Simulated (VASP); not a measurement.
# Mo in VASP: single point with PBE

Aim: the single point of Mo with PBE.

Program: VASP 6.6.1. These are calculated values, not measurements. Logs are shortened: lines on timing, memory, paths and dates and some standing lists are left out, and cuts for length are marked.

## Step 1: The cell of the first run

The cell holds a slab with vacuum, 4 atoms: a = 3.160 Å, b = 3.160 Å, c = 21.588 Å, α = 90.00°, β = 90.00°, γ = 90.00°.

## Step 2: Single point, PBE

INCAR

```
SYSTEM = Mo
ALGO = Normal
DIPOL = 0.5 0.5 0.294
EDIFF = 1E-6
ENCUT = 400
GGA = PE
GGA_COMPAT = .False.
IDIPOL = 3
ISIF = 2
ISMEAR = 0
LASPH = .True.
LCHARG = .True.
LDIPOL = .True.
LELF = .True.
LREAL = .False.
LVACPOTAV = .True.
LVHAR = .True.
LWAVE = .False.
NBANDS = 36
NELM = 120
NELMDL = -8
PREC = Accurate
SIGMA = 0.1
```

KPOINTS

```
k-points
0
Gamma
  8 8 1
  0 0 0
```

POSCAR

```
Mo
1.0
    3.1604678736      0.0000000000      0.0000000000
    0.0000000000      3.1604678736      0.0000000000
    0.0000000000      0.0000000000     21.5883895098
Mo
4
Direct
    0.5000000000      0.5000000000      0.1852847800
    0.0000000000      0.0000000000      0.2584831042
    0.5000000000      0.5000000000      0.3340309611
    0.0000000000      0.0000000000      0.3978244651
```

Potentials or basis: VASP PAW PBE potentials, release 64 (Mo_sv).

Started as:

```bash
$ cat potpaw_PBE.64/Mo_sv/POTCAR > POTCAR
$ mpirun -np 1 vasp_std > vasp.out
```

OUTCAR:

```text
SYSTEM = Mo
   EDIFF = 1E-6
   ENCUT = 400
   GGA = PE
   ISIF = 2
   ISMEAR = 0
   LASPH = .True.
   LREAL = .False.
   NELM = 120
   NELMDL = -8
   PREC = Accurate

 ion  position               nearest neighbor table
   1  0.500  0.500  0.185-   2 2.74   2 2.74   2 2.74   2 2.74   3 3.21
   2  0.000  0.000  0.258-   1 2.74   1 2.74   1 2.74   1 2.74   3 2.77   3 2.77   3 2.77   3 2.77
                             4 3.01
   3  0.500  0.500  0.334-   4 2.63   4 2.63   4 2.63   4 2.63   2 2.77   2 2.77   2 2.77   2 2.77
                             1 3.21
   4  0.000  0.000  0.398-   3 2.63   3 2.63   3 2.63   3 2.63   2 3.01

  LATTYP: Found a simple tetragonal cell.
 ALAT       =     3.1604678736
 C/A-ratio  =     6.8307574616

  Lattice vectors:

 A1 = (   3.1604678736,   0.0000000000,   0.0000000000)
 A2 = (   0.0000000000,   3.1604678736,   0.0000000000)
 A3 = (   0.0000000000,   0.0000000000,  21.5883895098)

Analysis of symmetry for initial positions (statically):
=====================================================================
 Subroutine PRICEL returns:
 Original cell was already a primitive cell.

 Routine SETGRP: Setting up the symmetry group for a
 simple tetragonal supercell.

 Subroutine GETGRP returns: Found  8 space group operations
 (whereof  8 operations were pure point group operations)
 out of a pool of 16 trial point group operations.

The static configuration has the point symmetry C_4v.

Analysis of symmetry for dynamics (positions and initial velocities):
=====================================================================
 Subroutine PRICEL returns:
 Original cell was already a primitive cell.

 Routine SETGRP: Setting up the symmetry group for a
 simple tetragonal supercell.

 Subroutine GETGRP returns: Found  8 space group operations
 (whereof  8 operations were pure point group operations)
 out of a pool of 16 trial point group operations.

The dynamic configuration has the point symmetry C_4v.

 Subroutine INISYM returns: Found  8 space group operations
 (whereof  8 operations are pure point group operations),
 and found     1 'primitive' translations

----------------------------------------------------------------------------------------

                                     Primitive cell

  volume of cell :     215.6369

  direct lattice vectors                    reciprocal lattice vectors
     3.160467874  0.000000000  0.000000000     0.316408848  0.000000000  0.000000000
     0.000000000  3.160467874  0.000000000     0.000000000  0.316408848  0.000000000
     0.000000000  0.000000000 21.588389510     0.000000000  0.000000000  0.046321195

  length of vectors
     3.160467874  3.160467874 21.588389510     0.316408848  0.316408848  0.046321195

  position of ions in fractional coordinates (direct lattice)
     0.500000000  0.500000000  0.185284780
     0.000000000  0.000000000  0.258483104
     0.500000000  0.500000000  0.334030961
     0.000000000  0.000000000  0.397824465

  ion indices of the primitive-cell ions
   primitive index   ion index
                 1           1
                 2           2
                 3           3
                 4           4

----------------------------------------------------------------------------------------

 KPOINTS: k-points

Automatic generation of k-mesh.
 Grid dimensions read from file:
 generate k-points for:    8    8    1

 Generating k-lattice:

  Cartesian coordinates                     Fractional coordinates (reciprocal lattice)
     0.039551106  0.000000000  0.000000000     0.125000000  0.000000000  0.000000000
     0.000000000  0.039551106  0.000000000     0.000000000  0.125000000  0.000000000
     0.000000000  0.000000000  0.046321195     0.000000000  0.000000000  1.000000000

  Length of vectors
     0.039551106  0.039551106  0.046321195

  Shift w.r.t. Gamma in fractional coordinates (k-lattice)
     0.000000000  0.000000000  0.000000000

 Subroutine IBZKPT returns following result:
 ===========================================

 Found     15 irreducible k-points:

 Following reciprocal coordinates:
            Coordinates               Weight
  0.000000  0.000000  0.000000      1.000000
  0.125000  0.000000  0.000000      4.000000
  0.250000  0.000000  0.000000      4.000000
  0.375000  0.000000  0.000000      4.000000
  0.500000  0.000000  0.000000      2.000000
  0.125000  0.125000  0.000000      4.000000
  0.250000  0.125000  0.000000      8.000000
  0.375000  0.125000  0.000000      8.000000
  0.500000  0.125000  0.000000      4.000000
  0.250000  0.250000  0.000000      4.000000
  0.375000  0.250000  0.000000      8.000000
  0.500000  0.250000  0.000000      4.000000
  0.375000  0.375000  0.000000      4.000000
  0.500000  0.375000  0.000000      4.000000
  0.500000  0.500000  0.000000      1.000000
   k-points           NKPTS =     15   k-points in BZ     NKDIM =     15   number of bands    NBANDS=     36
   number of dos      NEDOS =    301   number of ions     NIONS =      4
   total plane-waves  NPLWV =  82944
   dimension x,y,z NGX =    24 NGY =   24 NGZ =  144
   dimension x,y,z NGXF=    48 NGYF=   48 NGZF=  288
   ions per type =               4
   NGX,Y,Z   is equivalent  to a cutoff of  12.62, 12.62, 11.09 a.u.
   NGXF,Y,Z  is equivalent  to a cutoff of  25.25, 25.25, 22.18 a.u.
 SYSTEM =  Mo
   PREC   = accura    normal or accurate (medium, high low for compatibility)
   ISTART =      0    job   : 0-new  1-cont  2-samecut
   ICHARG =      2    charge: 1-file 2-atom 10-const
   ISPIN  =      1    spin polarized calculation?
   LNONCOLLINEAR =      F non collinear calculations
   LSORBIT =      F    spin-orbit coupling
   LASPH  =      T    aspherical Exc in radial PAW
   ENCUT  =  400.0 eV  29.40 Ry    5.42 a.u.   5.15  5.15 35.21*2*pi/ulx,y,z
   NELM   =    120;   NELMIN=  2; NELMDL= -8     # of ELM steps
   EDIFF  = 0.1E-05   stopping-criterion for ELM
   LREAL  =      F    real-space projection
   EDIFFG = 0.1E-04   stopping-criterion for IOM
   NSW    =      0    number of steps for IOM
   IBRION =     -1    ionic relax: 0-MD 1-quasi-New 2-CG
   NFREE  =      0    steps in history (QN), initial steepest desc. (CG)
   ISIF   =      2    stress and relaxation
   ISYM   =      2    0-nonsym 1-usesym 2-fastsym
   POTIM  = 0.5000    time-step for ionic-motion
   TEBEG  =    0.0;   TEEND  =   0.0 temperature during run
   PSTRESS=    0.0 pullay stress
   NELECT =      56.0000    total number of electrons
   NUPDOWN=      -1.0000    fix difference up-down
   EMIN   =  10.00;   EMAX   =-10.00  energy-range for DOS
   EFERMI =   0.00;   METHOD = LEGACY
   ISMEAR =     0;   SIGMA  =   0.10  broadening in eV -4-tet -1-fermi 0-gaus
   EFERMI_NEDOS =   21; number of points for ismear=-14 and -15
   IALGO  =     38    algorithm
   IMIX   =      4    mixing-type and parameters
     AMIX     =   0.40;   BMIX     =  1.00
     AMIX_MAG =   1.60;   BMIX_MAG =  1.00
  volume/ion in A,a.u.               =      53.91       363.80
  Fermi-wavevector in a.u.,A,eV,Ry     =   1.044471  1.973765 14.842871  1.090920
  Thomas-Fermi vector in A             =   2.179225
   LORBIT       =      0    0 simple, 1 ext, 2 COOP (PROOUT), +10 PAW based schemes
   GGA     = PE    functional components
   LHFCALC =     F    Hartree Fock is set to
   AEXX    =    0.0000 exact exchange contribution
   IVDW    =     0    specifies the selected vdW correction
   LEPSILON=     F    determine dielectric tensor
   LRPA    =     F    only Hartree local field effects (RPA)
 non-spin polarized calculation
 Gauss-broadening in eV      SIGMA  =   0.10
  energy-cutoff  :      400.00
  volume of cell :      215.64
 maximum number of plane-waves:      3948
 NGX is ok and might be reduce to    24

 dipolmoment           0.000000      0.000000      0.001111 electrons x Angstroem

 number of electron      56.0000006 magnetization

 dipolmoment           0.000000      0.000000     -0.002131 electrons x Angstroem

 Free energy of the ion-electron system (eV)
  ---------------------------------------------------
  ext. energy  EPLUGINS =         0.00000000
  ---------------------------------------------------
  free energy    TOTEN  =       -39.56881423 eV

  energy without entropy =      -39.54470755  energy(sigma->0) =      -39.55676089

 E-fermi :   0.9489     XC(G=0):  -4.9718

 val. band max:        0.9143846149   @ k =   0.5000   0.1250   0.0000
 cond. band min:       0.9757243423   @ k =   0.5000   0.1250   0.0000
 fundamental gap:      0.0613397273
 Fermi energy:         0.9489012859

 k-point     1 :       0.0000    0.0000    0.0000
  band No.  band energies     occupation
      1     -59.9816      2.00000
      2     -59.8096      2.00000
      3     -59.5609      2.00000
      4     -59.4584      2.00000
      5     -34.2195      2.00000
      6     -34.1839      2.00000
[... 28 lines left out ...]
     35       3.3170      0.00000
     36       3.5683      0.00000

 k-point     2 :       0.1250    0.0000    0.0000
  band No.  band energies     occupation
      1     -59.9656      2.00000
      2     -59.8037      2.00000
      3     -59.5635      2.00000
      4     -59.4668      2.00000
      5     -34.2987      2.00000
      6     -34.2350      2.00000
[... 28 lines left out ...]
     35       3.1159      0.00000
     36       3.1289      0.00000

 k-point     3 :       0.2500    0.0000    0.0000
  band No.  band energies     occupation
      1     -59.9223      2.00000
      2     -59.7912      2.00000
      3     -59.5709      2.00000
      4     -59.4890      2.00000
      5     -34.4337      2.00000
      6     -34.3504      2.00000
[... 28 lines left out ...]
     35       2.9490      0.00000
     36       3.2189      0.00000
[... 391 lines left out ...]
 k-point    14 :       0.5000    0.3750    0.0000
  band No.  band energies     occupation
      1     -59.8076      2.00000
      2     -59.7828      2.00000
      3     -59.5677      2.00000
      4     -59.5095      2.00000
      5     -34.5572      2.00000
      6     -34.5294      2.00000
[... 28 lines left out ...]
     35       3.7799      0.00000
     36       3.8209      0.00000

 k-point    15 :       0.5000    0.5000    0.0000
  band No.  band energies     occupation
      1     -59.8047      2.00000
      2     -59.7797      2.00000
      3     -59.5649      2.00000
      4     -59.5066      2.00000
      5     -34.5852      2.00000
      6     -34.5852      2.00000
[... 28 lines left out ...]
     35       3.8519      0.00000
     36       3.9120      0.00000

------------------------ aborting loop because EDIFF is reached ----------------------------------------

  FORCE on cell =-STRESS in cart. coord.  units (eV):
  Direction    XX          YY          ZZ          XY          YZ          ZX
  --------------------------------------------------------------------------------------
  -------------------------------------------------------------------------------------
  Total       -5.7724696     -5.7724696     -2.9441751      0.0000000      0.0000000      0.0000000
  in kB      -42.8893270    -42.8893270    -21.8751588      0.0000000      0.0000000      0.0000000
  external PRESSURE =     -35.8846043 kB  Pullay stress =       0.0000000 kB

 VOLUME and BASIS-vectors are now :
 -----------------------------------------------------------------------------
  energy-cutoff  :      400.00
  volume of cell :      215.64
      direct lattice vectors                 reciprocal lattice vectors
     3.160467874  0.000000000  0.000000000     0.316408848  0.000000000  0.000000000
     0.000000000  3.160467874  0.000000000     0.000000000  0.316408848  0.000000000
     0.000000000  0.000000000 21.588389510     0.000000000  0.000000000  0.046321195

 POSITION                                       TOTAL-FORCE (eV/Angst)
 -----------------------------------------------------------------------------------
      1.58023      1.58023      4.00000        -0.000000      0.000000      1.719931
      0.00000      0.00000      5.58023         0.000000     -0.000000     -1.794186
      1.58023      1.58023      7.21119        -0.000000     -0.000000      0.027129
      0.00000      0.00000      8.58839        -0.000000     -0.000000      0.047126
 -----------------------------------------------------------------------------------
    total drift:                                0.000000     -0.000000     -0.000020

  FREE ENERGIE OF THE ION-ELECTRON SYSTEM (eV)
  ---------------------------------------------------
  free  energy   TOTEN  =       -39.5688142320 eV

  energy  without entropy=      -39.5447075520  energy(sigma->0) =      -39.55676089

 vacuum level on the upper side and lower side of the slab         4.738         4.777
```

Wall time 2.7 min (1 thread of Intel Xeon 8481C, shared host); peak memory 0.29 GiB.

Results:

- Free energy: -39.5688 eV
- Largest force: 1.794 eV/Å
- Band gap on the k mesh: zero (bands 28 and 29 overlap by 1.84 eV)

Forces in eV/Å, atoms in the order of the input:
```
Mo   0.000  0.000  1.720
Mo   0.000  0.000 -1.794
Mo   0.000  0.000  0.027
Mo   0.000  0.000  0.047
```

Levels at points of the mesh, in eV from the Fermi level:
| k point | band 25 | band 26 | band 27 | band 28 | band 29 | band 30 | band 31 | band 32 |
| --- | --- | --- | --- | --- | --- | --- | --- | --- |
| (0.00, 0.00, 0.00) | -0.84 | -0.65 | -0.29 | -0.29 | -0.11 | 0.10 | 0.52 | 0.98 |
| (0.50, 0.00, 0.00) | -0.79 | -0.63 | -0.23 | -0.20 | 0.62 | 1.07 | 1.32 | 1.71 |
| (0.50, 0.50, 0.00) | -0.96 | -0.96 | 1.54 | 1.65 | 1.65 | 1.70 | 2.20 | 2.47 |

The gap in the log of VASP goes by the Fermi energy; the results here count the filled bands.